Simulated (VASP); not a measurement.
# ZrS (Fm-3m) in VASP: a series of runs, part 2 of 2

VASP 6.6.1. Earlier steps stand in the parts before.

**3. Single point, PBEsol, non-collinear spin, zero start, spin-orbit coupling**

INCAR

```
  PREC = Accurate
  ENCUT = 500
  EDIFF = 1E-6
  ISMEAR = -1
  SIGMA = 0.1
  LREAL = F
  LASPH = T
  NELM = 200
  ALGO = Normal
  ISIF = 2
  LWAVE = F
  LCHARG = F
  LNONCOLLINEAR = T
  MAGMOM = 0 0 0 0 0 0
  LORBIT = 11
  LSORBIT = T
  GGA_COMPAT = F
  LORBMOM = T
  LMAXMIX = 4
  GGA = PS
  NBANDS = 30
```

KPOINTS

```
regular mesh
0
Gamma
  10 10 10
```

POSCAR

```
ZrS
1.0
    0.0000000000      2.6250000000      2.6250000000
    2.6250000000      0.0000000000      2.6250000000
    2.6250000000      2.6250000000      0.0000000000
Zr S
1 1
Direct
    0.0000000000      0.0000000000      0.0000000000
    0.5000000000      0.5000000000      0.5000000000
```

Potentials or basis: VASP PAW PBE potentials, release 64 (Zr_sv, S).

Started as:

```console
$ cat potpaw_PBE.64/Zr_sv/POTCAR potpaw_PBE.64/S/POTCAR > POTCAR
$ mpirun -np 1 vasp_ncl > vasp.out
```

OUTCAR:

```text
PREC = Accurate
   ENCUT = 500
   EDIFF = 1E-6
   ISMEAR = -1
   LREAL = F
   LASPH = T
   NELM = 200
   ISIF = 2
   LNONCOLLINEAR = T
   LORBIT = 11
   LSORBIT = T
   GGA = PS

 ion  position               nearest neighbor table
   1  0.000  0.000  0.000-   2 2.62   2 2.62   2 2.62   2 2.62   2 2.62   2 2.62
   2  0.500  0.500  0.500-   1 2.62   1 2.62   1 2.62   1 2.62   1 2.62   1 2.62

  LATTYP: Found a face centered cubic cell.
 ALAT       =     5.2500000000

  Lattice vectors:

 A1 = (   0.0000000000,   2.6250000000,   2.6250000000)
 A2 = (   2.6250000000,   0.0000000000,   2.6250000000)
 A3 = (   2.6250000000,   2.6250000000,   0.0000000000)

Analysis of symmetry for initial positions (statically):
=====================================================================
 Subroutine PRICEL returns:
 Original cell was already a primitive cell.

 Routine SETGRP: Setting up the symmetry group for a
 face centered cubic supercell.

 Subroutine GETGRP returns: Found 48 space group operations
 (whereof 48 operations were pure point group operations)
 out of a pool of 48 trial point group operations.

The static configuration has the point symmetry O_h .

Analysis of symmetry for dynamics (positions and initial velocities):
=====================================================================
 Subroutine PRICEL returns:
 Original cell was already a primitive cell.

 Routine SETGRP: Setting up the symmetry group for a
 face centered cubic supercell.

 Subroutine GETGRP returns: Found 48 space group operations
 (whereof 48 operations were pure point group operations)
 out of a pool of 48 trial point group operations.

The dynamic configuration has the point symmetry O_h .

Analysis of structural, dynamic, and magnetic symmetry:
=====================================================================
 Subroutine PRICEL returns:
 Original cell was already a primitive cell.

 Routine SETGRP: Setting up the symmetry group for a
 face centered cubic supercell.

 Subroutine GETGRP returns: Found 48 space group operations
 (whereof 48 operations were pure point group operations)
 out of a pool of 48 trial point group operations.

The overall configuration has the point symmetry O_h .

 Subroutine INISYM returns: Found 48 space group operations
 (whereof 48 operations are pure point group operations),
 and found     1 'primitive' translations

----------------------------------------------------------------------------------------

                                     Primitive cell

  volume of cell :      36.1758

  direct lattice vectors                    reciprocal lattice vectors
     0.000000000  2.625000000  2.625000000    -0.190476190  0.190476190  0.190476190
     2.625000000  0.000000000  2.625000000     0.190476190 -0.190476190  0.190476190
     2.625000000  2.625000000  0.000000000     0.190476190  0.190476190 -0.190476190

  length of vectors
     3.712310601  3.712310601  3.712310601     0.329914440  0.329914440  0.329914440

[... 932 lines left out ...]

  FORCE on cell =-STRESS in cart. coord.  units (eV):
  Direction    XX          YY          ZZ          XY          YZ          ZX
  --------------------------------------------------------------------------------------
  -------------------------------------------------------------------------------------
  Total       -1.3910277     -1.3910277     -1.3910277      0.0000000      0.0000000     -0.0000000
  in kB      -61.6067686    -61.6067686    -61.6067686      0.0000000      0.0000000     -0.0000000
  external PRESSURE =     -61.6067686 kB  Pullay stress =       0.0000000 kB

 VOLUME and BASIS-vectors are now :
 -----------------------------------------------------------------------------
  energy-cutoff  :      500.00
  volume of cell :       36.18
      direct lattice vectors                 reciprocal lattice vectors
     0.000000000  2.625000000  2.625000000    -0.190476190  0.190476190  0.190476190
     2.625000000  0.000000000  2.625000000     0.190476190 -0.190476190  0.190476190
     2.625000000  2.625000000  0.000000000     0.190476190  0.190476190 -0.190476190

 POSITION                                       TOTAL-FORCE (eV/Angst)
 -----------------------------------------------------------------------------------
      0.00000      0.00000      0.00000        -0.000000      0.000000     -0.000000
      2.62500      2.62500      2.62500         0.000000     -0.000000      0.000000
 -----------------------------------------------------------------------------------
    total drift:                               -0.000000      0.000000      0.000000

  FREE ENERGIE OF THE ION-ELECTRON SYSTEM (eV)
  ---------------------------------------------------
  free  energy   TOTEN  =       -16.5787251058 eV

  energy  without entropy=      -16.5377963081  energy(sigma->0) =      -16.55826071

 orbital moment (x)

 # of ion     p       d       tot
 ----------------------------------------
  1         0.000   0.000   0.000
  2         0.000   0.000   0.000
 ----------------------------------------
            0.000   0.000   0.000

 orbital moment (y)

 # of ion     p       d       tot
 ----------------------------------------
  1         0.000  -0.000  -0.000
  2         0.000   0.000   0.000
 ----------------------------------------
            0.000  -0.000  -0.000

 orbital moment (z)

 # of ion     p       d       tot
 ----------------------------------------
  1         0.000   0.000   0.000
  2         0.000   0.000   0.000
 ----------------------------------------
            0.000   0.000   0.000

 Spin-Orbit-Coupling matrix elements

 Ion:    1  E_soc:     -0.1417995
 l=   1
     0.0000000    -0.0226995    -0.0226995
    -0.0226995     0.0000000    -0.0226995
    -0.0226995    -0.0226995     0.0000000
 l=   2
     0.0000000    -0.0002717     0.0000000    -0.0002717    -0.0006621
    -0.0002717     0.0000000    -0.0004966    -0.0002717    -0.0001655
     0.0000000    -0.0004966     0.0000000    -0.0004966     0.0000000
    -0.0002717    -0.0002717    -0.0004966     0.0000000    -0.0001655
    -0.0006621    -0.0001655     0.0000000    -0.0001655     0.0000000
 l=   3
     0.0000000     0.0000000     0.0000000     0.0000000     0.0000000     0.0000000     0.0000000
     0.0000000     0.0000000     0.0000000     0.0000000     0.0000000     0.0000000     0.0000000
     0.0000000     0.0000000     0.0000000     0.0000000     0.0000000     0.0000000     0.0000000
     0.0000000     0.0000000     0.0000000     0.0000000     0.0000000     0.0000000     0.0000000
     0.0000000     0.0000000     0.0000000     0.0000000     0.0000000     0.0000000     0.0000000
     0.0000000     0.0000000     0.0000000     0.0000000     0.0000000     0.0000000     0.0000000
     0.0000000     0.0000000     0.0000000     0.0000000     0.0000000     0.0000000     0.0000000

 Ion:    2  E_soc:     -0.0019812
 l=   1
     0.0000000    -0.0003302    -0.0003302
    -0.0003302     0.0000000    -0.0003302
    -0.0003302    -0.0003302     0.0000000
 l=   2
     0.0000000     0.0000000     0.0000000     0.0000000     0.0000000
     0.0000000     0.0000000     0.0000000     0.0000000     0.0000000
     0.0000000     0.0000000     0.0000000     0.0000000     0.0000000
     0.0000000     0.0000000     0.0000000     0.0000000     0.0000000
     0.0000000     0.0000000     0.0000000     0.0000000     0.0000000
 l=   3
     0.0000000     0.0000000     0.0000000     0.0000000     0.0000000     0.0000000     0.0000000
     0.0000000     0.0000000     0.0000000     0.0000000     0.0000000     0.0000000     0.0000000
     0.0000000     0.0000000     0.0000000     0.0000000     0.0000000     0.0000000     0.0000000
     0.0000000     0.0000000     0.0000000     0.0000000     0.0000000     0.0000000     0.0000000
     0.0000000     0.0000000     0.0000000     0.0000000     0.0000000     0.0000000     0.0000000
     0.0000000     0.0000000     0.0000000     0.0000000     0.0000000     0.0000000     0.0000000
     0.0000000     0.0000000     0.0000000     0.0000000     0.0000000     0.0000000     0.0000000

 total charge

# of ion       s       p       d       tot
------------------------------------------
    1        2.126   5.962   1.720   9.808
    2        1.303   2.432   0.000   3.735
--------------------------------------------------
tot          3.429   8.394   1.720  13.543

 magnetization (x)

# of ion       s       p       d       tot
------------------------------------------
    1       -0.000  -0.000  -0.000  -0.000
    2       -0.000  -0.000   0.000  -0.000
--------------------------------------------------
tot         -0.000  -0.000  -0.000  -0.000

 magnetization (y)

# of ion       s       p       d       tot
------------------------------------------
    1        0.000  -0.000  -0.000  -0.000
    2       -0.000   0.000   0.000   0.000
--------------------------------------------------
tot          0.000   0.000  -0.000  -0.000

 magnetization (z)

# of ion       s       p       d       tot
------------------------------------------
    1        0.000   0.000   0.000   0.000
    2       -0.000  -0.000   0.000  -0.000
--------------------------------------------------
tot          0.000  -0.000   0.000   0.000
```

OSZICAR:

```text
N       E                     dE             d eps       ncg     rms          rms(c)
DAV:   1     0.136434798394E+03    0.13643E+03   -0.90477E+03  2820   0.114E+03
DAV:   2    -0.797726601650E+01   -0.14441E+03   -0.13936E+03  3264   0.315E+02
DAV:   3    -0.171008272883E+02   -0.91236E+01   -0.89855E+01  4512   0.656E+01
DAV:   4    -0.174946837924E+02   -0.39386E+00   -0.39135E+00  3878   0.111E+01
DAV:   5    -0.175039601601E+02   -0.92764E-02   -0.92754E-02  4012   0.145E+00    0.155E+01
DAV:   6    -0.166170767305E+02    0.88688E+00   -0.18569E+00  3254   0.101E+01    0.692E+00
DAV:   7    -0.165855272914E+02    0.31549E-01   -0.26026E-01  4046   0.331E+00    0.290E+00
DAV:   8    -0.165802157746E+02    0.53115E-02   -0.38457E-02  3312   0.145E+00    0.528E-01
DAV:   9    -0.165786712382E+02    0.15445E-02   -0.49267E-03  3294   0.498E-01    0.241E-01
DAV:  10    -0.165787423664E+02   -0.71128E-04   -0.49029E-04  3598   0.139E-01    0.119E-01
DAV:  11    -0.165787403826E+02    0.19837E-05   -0.38315E-04  3292   0.173E-01    0.542E-02
DAV:  12    -0.165787254081E+02    0.14975E-04   -0.45584E-05  3248   0.652E-02    0.204E-02
DAV:  13    -0.165787251058E+02    0.30230E-06   -0.28384E-06  3396   0.126E-02
   1 F= -.16578725E+02 E0= -.16558261E+02  d E =-.409288E-01  mag=    -0.0000    -0.0000     0.0000
```

stdout:

```text
POSCAR found type information on POSCAR ZrS
 POSCAR found :  2 types and       2 ions
 scaLAPACK will be used
 -----------------------------------------------------------------------------
|                                                                             |
|                                                                             |
|     You enforced a specific xc type in the INCAR file but a different       |
|     I HOPE YOU KNOW WHAT YOU ARE DOING!                                     |
|                                                                             |
 -----------------------------------------------------------------------------

 LDA part: xc-table for (Slater+PW92), standard interpolation
 POSCAR, INCAR and KPOINTS ok, starting setup
 FFT: planning ... GRIDC
 FFT: planning ... GRID_SOFT
 FFT: planning ... GRID
 WAVECAR not read
 entering main loop
```

Wall time 1.9 min (1 thread of Intel Xeon 8481C, shared host); peak memory 0.28 GiB.

What came out:

```yaml
Free_energy: -16.5787 eV
Pressure: -6.2 GPa
Net_moment: 0.00 μB per cell
Valence_electrons_inside_the_program's_atomic_spheres: Zr 9.81; S 3.73
```

Moments on the atoms (μB; x, y, z):
```
Zr  0.00 0.00 0.00
S   0.00 0.00 0.00
```

Caveat: the cell stands under tension; the PAW data sets were made with another functional, which shifts forces and pressure a little.
